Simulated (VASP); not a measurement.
Here is a VASP 6.6.1 calculation.

Contents of POSCAR:

```
CdS
1.0
   -0.0476152804      2.9392148416      2.9392148416
    2.9392148416     -0.0476152804      2.9392148416
    2.8915995612      2.8915995612      0.0000000000
Cd S
1 1
Direct
   -0.0035838390     -0.0035838390      0.0035838390
    0.2535838390      0.2535838390      0.2464161610
```

Contents of INCAR.step1:

```
PREC = Accurate
ENCUT = 700
ISMEAR = 0
SIGMA = 0.01
LREAL = False
LASPH = True
NELM = 120
NBANDS = 20
GGA = PE
ALGO = Normal
EDIFF = 1E-5
LWAVE = True
LCHARG = False
GGA_COMPAT = False
```

INCAR.step2

```
PREC = Accurate
ENCUT = 700
EDIFF = 1E-6
ISMEAR = 0
SIGMA = 0.01
LREAL = False
LASPH = True
NELM = 120
ALGO = Normal
ISIF = 2
LWAVE = False
LCHARG = False
METAGGA = R2SCAN
LMIXTAU = True
NBANDS = 20
ISTART = 1
GGA_COMPAT = False
```

KPOINTS

```
regular mesh
0
Gamma
  8 8 8
```

Potentials or basis: VASP PAW PBE potentials, release 64 (Cd_sv_GW, S).

The run is started by

```console
$ cat potpaw_PBE.64/Cd_sv_GW/POTCAR potpaw_PBE.64/S/POTCAR > POTCAR
$ cp INCAR.step1 INCAR
$ mpirun -np 1 vasp_std > vasp.out
$ cp INCAR.step2 INCAR
$ mpirun -np 1 vasp_std > vasp.out
```

Question: What does it give for the band gap on the k mesh?

Answer: 1.47 eV.

Question: Predict the pressure.

Answer: -0.1 GPa.

Stress tensor (GPa, compression positive):
```
-0.13  0.84  0.00
 0.84 -0.13  0.00
 0.00  0.00 -0.14
```

Caveat: the cell differs from its parent crystal (shear xy strain -3.2%); the structure was generated, so it needn't be the stable form of CdS; the PAW data sets were made with another functional, which shifts forces and pressure a little.

The r2SCAN single point behind this (2 atoms in its input) took 6.6 min of wall time on one MPI rank of Intel Xeon Platinum 8375C (Ice Lake). The host was shared, so the time is rough.
